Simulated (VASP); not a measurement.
## RuF2: single point with PBE

System: RuF2, a slab with vacuum.

```
CELL_PARAMETERS angstrom
2.67003 0.00000 0.00000
-1.33501 2.31231 0.00000
0.00000 0.00000 28.76170
ATOMIC_POSITIONS crystal
Ru 0.33333 0.66667 0.31292
F 0.66667 0.33333 0.37032
F 0.66667 0.33333 0.25552
```

```yaml
Program: VASP 6.6.1
Task: single point
Functional: PBE
Potentials_or_basis: VASP PAW PBE potentials, release 64 (Ru_pv, F)
Cutoff: 520 eV
k_mesh: 12 × 12 × 1
Occupations: fermi-dirac, width 0.02 eV
Spin: no spin polarisation
```

The largest force is 0.033 eV/Å. The band gap on the k mesh is zero (bands 14 and 15 overlap by 0.60 eV).

Forces in eV/Å, atoms in the order of the input:
```
Ru   0.000  0.000  0.000
F    0.000  0.000  0.033
F    0.000  0.000 -0.033
```

Levels at points of the mesh, in eV from the Fermi level:
```tsv
k point	band 10	band 11	band 12	band 13	band 14	band 15	band 16	band 17	band 18	band 19
(0.00, 0.00, 0.00)	-3.59	-3.14	-3.14	-1.50	-1.50	0.20	0.20	2.60	7.25	7.81
(0.50, 0.00, 0.00)	-4.23	-3.30	-3.28	-0.22	0.42	0.67	1.34	6.15	10.18	11.50
```

Run time: 3.2 min on 1 thread of Oxide Virtual Turin-like Processor (shared host), peak memory 0.26 GiB.
